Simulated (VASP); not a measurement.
ZrTiN2:

```
Zr Ti N
1.0
     3.15874    0.00000    0.00000
     0.00000    3.15874    0.00000
     0.00000    0.00000    4.45966
Zr Ti N
1 1 2
Direct
  0.00000 0.00000 0.00000
  0.50000 0.50000 0.50000
  0.00000 0.00000 0.50000
  0.50000 0.50000 0.00000
```

* Program: VASP 6.6.1
* Task: relaxation of cell and atoms
* Functional: PBEsol
* Potentials or basis: VASP PAW PBE potentials, release 64 (Zr_sv, Ti_sv, N)
* Cutoff: 600 eV
* k mesh: 7 × 7 × 5
* Occupations: methfessel-paxton, width 0.1 eV
* Spin: no spin polarisation

At the start: pressure -9.9 GPa; volume 11.12 Å³/atom.

**Question.** How do energy, volume and symmetry change on relaxing?

**Answer.** Over 6 steps the energy falls by 14.1 meV/atom and the volume is 10.70 Å³/atom (-3.8 %); space group P4/mmm (No. 123, to 0.1 Å) before and after.

The path:
```
step  energy change (eV)  largest force (eV/Å)  pressure (GPa)  volume (Å³)
   1              0.0000                0.0000           -9.90        44.50
   2              0.0936                0.0000           19.60        40.21
   3             -0.0559                0.0000           -0.11        42.81
   4             -0.0559                0.0000            0.11        42.78
   5             -0.0563                0.0000            0.03        42.79
   6             -0.0563                0.0000            0.05        42.79
```

Final structure:
```xyz
4
Lattice="3.1248 0.0000 0.0000 0.0000 3.1248 0.0000 0.0000 0.0000 4.3821" Properties=species:S:1:pos:R:3 pbc="T T T"
Zr    0.0000    0.0000    0.0000
Ti    1.5624    1.5624    2.1911
N     0.0000    0.0000    2.1911
N     1.5624    1.5624    0.0000
```

Caveat: the PAW data sets were made with another functional, which shifts forces and pressure a little.

Time and hardware: the PBEsol cell relaxation behind this (4 atoms in its input) took 2.5 min on one MPI rank of Intel Xeon (Emerald Rapids). Command: `mpirun -np 1 vasp_std > vasp.out`. The host was shared, so the time is rough.
